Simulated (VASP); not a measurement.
Mn2FeSe3: single point with PBE

Crystal: Mn2FeSe3.

```
Se Fe Mn
1.0
     3.52575    0.00000    0.00000
    -1.76287    3.05339    0.00000
     0.00000    0.00000    8.56452
Se Fe Mn
3 1 2
Direct
  0.00000 0.00000 0.50000
  0.66667 0.33333 0.83940
  0.33333 0.66667 0.16060
  0.00000 0.00000 0.00000
  0.66667 0.33333 0.33322
  0.33333 0.66667 0.66678
```

```yaml
Program: VASP 6.6.1
Task: single point
Functional: PBE
Potentials_or_basis: VASP PAW PBE potentials, release 64 (Se, Fe, Mn_pv)
Cutoff: 520 eV
k_mesh: 9 × 9 × 3
Occupations: fermi-dirac, width 0.05 eV
Spin: no spin polarisation
```

```yaml
Pressure: -1.4 GPa
Largest_force: 0.198 eV/Å
Band_gap_on_the_k_mesh: zero (bands 26 and 27 overlap by 0.62 eV)
```

Forces on the atoms (eV/Å):
```
Se   0.000  0.000  0.000
Se   0.000  0.000  0.021
Se   0.000  0.000 -0.021
Fe   0.000  0.000  0.000
Mn   0.000  0.000  0.198
Mn   0.000  0.000 -0.198
```

Stress tensor (GPa, compression positive):
```
-1.54  0.00  0.00
 0.00 -1.54  0.00
 0.00  0.00 -1.05
```

Levels at points of the mesh, in eV from the Fermi level:
```
           k point  band 23  band 24  band 25  band 26  band 27  band 28  band 29  band 30
(0.00, 0.00, 0.00)    -0.97    -0.64    -0.64    -0.51    -0.51    -0.28    -0.19     2.29
```

It took 88 s on 1 thread of AMD EPYC 9R14 (Zen 4), on a shared host, peak memory 0.24 GiB.

Caveat: the run has no spin polarisation; semilocal functionals often make such compounds metallic where correlation or magnetic order opens a gap, which also shifts bond lengths. Spin polarisation is off, so any magnetic state and its effect on volume and gap are missing.
